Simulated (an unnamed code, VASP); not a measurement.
CdS: VASP beside the unnamed code

```
Cd S
1.0
     0.00000    2.75324    2.75324
     2.75324    0.00000    2.75324
     2.75324    2.75324    0.00000
Cd S
1 1
Direct
  0.00000 0.00000 0.00000
  0.51634 0.48366 0.51634
```

Change from the starting cell: one atom moved.

Alike in both runs: task single point; functional PBEsol; k mesh 12 × 12 × 12; occupations gaussian, width 0.05 eV; no spin polarisation.

```csv
,VASP,unnamed code
version,VASP 6.6.1,unnamed code
potentials or method,"VASP PAW PBE potentials, release 64 (Cd, S)","scalar-relativistic, plane waves, PAW"
plane-wave cutoff (eV),520,420
valence electrons in the cell,18,26
```

The unnamed code gave:

* gap on the k mesh at the Fermi level (eV): 0.15
* least direct gap on the mesh (eV): 1.43
* pressure (GPa): -4.2
* traceless stress, the component that is largest in VASP (GPa): 0.47
* rms of the force components (eV/Å): 0.055

Q: What did VASP give for the same quantities?

A: gap on the k mesh at the Fermi level (eV): 0.14; least direct gap on the mesh (eV): 1.41; pressure (GPa): -3.8; traceless stress, the component that is largest in VASP (GPa): 0.48; rms of the force components (eV/Å): 0.061.

VASP's potentials were made for PBE, not for PBEsol. Atom by atom the forces differ by 0.005 eV/Å (rms over components). VASP's potentials hold 18 valence electrons a cell and the unnamed code's 26, so a difference there can come from the potentials and not from the codes.

Cost of the runs:

- unnamed code: 6.2 s of wall time on 1 thread (processor not recorded), started by `dft run input.yaml --threads 1 --pin off --max-ram 1331MiB --backend cpu --events-out ev --progress --plain --runs-dir out`.

Each run was timed once on a shared host, so it is rough. A time includes anything else that the run computed. The unnamed code was a development build.
